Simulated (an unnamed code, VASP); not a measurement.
**Two plane-wave programs on InP**

Contents of INCAR:

```
ALGO = Normal
EDIFF = 1E-7
ENCUT = 520
GGA = CA
ISIF = 2
ISMEAR = 0
LASPH = T
LCHARG = F
LREAL = F
LWAVE = F
NBANDS = 16
NELM = 60
PREC = Accurate
SIGMA = 0.05
```

File KPOINTS:

```
k-points
0
Gamma
  12 12 12
```

POSCAR

```
InP
1.0
    0.0000000000      3.3182711538      2.7661480109
    2.7661480109      0.0000000000      2.7661480109
    2.7661480109      3.3182711538      0.0000000000
In P
1 1
Direct
    0.0000000000      0.0000000000      0.0000000000
    0.7500000000      0.7500000000      0.7500000000
```

Input for the unnamed code:

```yaml
crystal:
  lattice:
    - [0.0, 3.3182711538, 2.7661480109]
    - [2.7661480109, 0.0, 2.7661480109]
    - [2.7661480109, 3.3182711538, 0.0]
  atoms:
    - { symbol: In, position: [0.0, 0.0, 0.0] }
    - { symbol: P, position: [0.75, 0.75, 0.75] }
basis:
  ecutwfc: 420
kpoints:
  mp_grid: { grid: [12, 12, 12] }
hamiltonian:
  xc: lda
  pseudopotentials: { kind: paw, paw: { folder: soft_1 } }
scf:
  occupations: { method: gaussian, width: 0.05 }
output:
  forces: true
  stress: true
  eigenvalues: true
```

Alike in both runs: task single point; functional LDA; k mesh 12 × 12 × 12; occupations gaussian, width 0.05 eV; no spin polarisation.

```csv
,VASP,unnamed code
version,VASP 6.6.1,unnamed code
potentials or method,"VASP PAW LDA potentials, release 64 (In_d, P), cutoff 520 eV","scalar-relativistic, plane waves, PAW"
valence electrons in the cell,18,18
```

```csv
,VASP,unnamed code,unnamed code less VASP
gap on the k mesh at the Fermi level (eV),none,none,-
pressure (GPa),-2.3,-2.3,-0.01
"traceless stress, the component that is largest in VASP (GPa)",-7.26,-7.26,0.000
```

LDA's correlation is that of Perdew and Zunger in VASP and of Perdew and Wang (1992) in the unnamed code. A gap of «none» marks a metal or a gap that the smearing closes.

Cost of the runs:

- unnamed code: 6.2 s of wall time on 1 thread of an Intel Xeon 6975P-C (Granite Rapids), started by `dft run input.yaml --threads 1 --pin off --max-ram 2048MiB --backend cpu --events-out ev --progress --plain --runs-dir out`.

Each time is that of a single run on a host shared with other jobs, which can slow it. A run may also have computed things that aren't shown. The unnamed code was a development build. These times show the scale of the cost.
